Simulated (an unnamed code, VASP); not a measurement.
# Zn8SO7: VASP beside the unnamed code

```
Zn S O
1.0
     3.28343    0.01482    5.34385
     3.28343   -0.01482   -5.34385
    -3.28343    5.72968    0.01598
Zn S O
8 1 7
Direct
  0.14419 0.19331 0.33750
  0.17827 0.16820 0.83107
  0.66510 0.66369 0.32879
  0.66287 0.65280 0.83107
  0.06388 0.55359 0.15041
  0.59682 0.08654 0.15041
  0.07749 0.59074 0.66823
  0.61884 0.08024 0.69908
  0.35806 0.98817 0.34624
  0.85583 0.47617 0.33200
  0.36086 0.97898 0.83258
  0.85359 0.47172 0.83258
  0.27026 0.39123 0.15812
  0.26653 0.40684 0.67338
  0.76689 0.88786 0.15812
  0.78852 0.88190 0.67042
```

Alike in both runs: functional PBEsol; k mesh 4 × 4 × 4; occupations gaussian, width 0.1 eV; no spin polarisation.

The unnamed code relaxed the structure, and its values are those at the end. VASP's run is a single point on that final structure, the one shown.

|  | VASP | unnamed code |
| --- | --- | --- |
| version | VASP 6.6.1 | unnamed code |
| potentials or method | VASP PAW PBE potentials, release 64 (Zn, S, O) | scalar-relativistic, plane waves, PAW |
| plane-wave cutoff (eV) | 600 | 420 |
| valence electrons in the cell | 144 | 144 |

|  | VASP | unnamed code | unnamed code less VASP |
| --- | --- | --- | --- |
| gap on the k mesh at the Fermi level (eV) | 0.51 | 0.51 | +0.005 |
| least direct gap on the mesh (eV) | 0.51 | 0.51 | +0.005 |
| pressure (GPa) | 0.5 | -0.1 | -0.58 |
| rms of the force components (eV/Å) | 0.018 | 0.011 | -0.0067 |

VASP's potentials were made for PBE, not for PBEsol, and the unnamed code warns of the same on its side.

Run times:

- unnamed code: 52 s of wall time on 8 threads of an AMD EPYC 7R43 (Zen 3), started by `dft run input.yaml --threads 8 --pin off --max-ram 24576MiB --backend cpu --events-out ev --progress --plain --runs-dir out`.

Each time is that of a single run on a shared host, so it is rough. The unnamed code's time covers its whole relaxation, of 5 steps. The unnamed code was a development build. These times show the scale of the cost.
